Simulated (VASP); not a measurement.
# W2SeS3 (an interface model): single point with PBEsol+D3(BJ)

The system is W2SeS3 (an interface model).

```xyz
6
Lattice="3.1812 0.0000 0.0000 -1.5906 2.7550 0.0000 0.0000 0.0000 24.5400" Properties=species:S:1:pos:R:3 pbc="T T T"
S     1.5906    0.9183    7.7611
S     1.5906    0.9183   10.8585
S     0.0000    0.0000   13.5824
W     0.0000    1.8367    9.3128
W     0.0000    1.8367   15.1161
Se    0.0000    0.0000   16.8291
```

```
Program             : VASP 6.6.1
Task                : single point
Functional          : PBEsol
Dispersion          : D3(BJ)
Potentials or basis : VASP PAW PBE potentials, release 64 (S, W_sv, Se)
Cutoff              : 400 eV
k mesh              : 12 × 12 × 1
Occupations         : gaussian, width 0.04 eV
Spin                : no spin polarisation
```

```
Largest force              : 0.065 eV/Å
Band gap on the k mesh     : 0.97 eV (least direct gap 1.74 eV)
Dispersion energy per atom : -0.337 eV
```

Forces on the atoms (eV/Å):
```
S    0.000  0.000 -0.022
S    0.000  0.000  0.018
S    0.000  0.000 -0.022
W    0.000  0.000 -0.003
W    0.000  0.000 -0.036
Se   0.000  0.000  0.065
```

Levels at points of the mesh, in eV from the valence-band top:
| k point | band 22 | band 23 | band 24 | band 25 | band 26 | band 27 | band 28 | band 29 | band 30 | band 31 |
| --- | --- | --- | --- | --- | --- | --- | --- | --- | --- | --- |
| (0.00, 0.00, 0.00) | -2.45 | -1.96 | -1.96 | -1.13 | 0.00 | 2.04 | 2.04 | 2.26 | 2.26 | 2.42 |
| (0.50, 0.00, 0.00) | -2.61 | -2.12 | -1.86 | -1.66 | -1.52 | 2.05 | 2.13 | 2.35 | 2.51 | 2.90 |

Wall time 6.9 min on 1 thread of Intel Xeon 8259CL, on a shared host, peak memory 0.35 GiB.

Caveat: the PAW data sets were made with another functional, which shifts forces and pressure a little; spin-orbit coupling is left out, which moves the levels of the heavy elements.
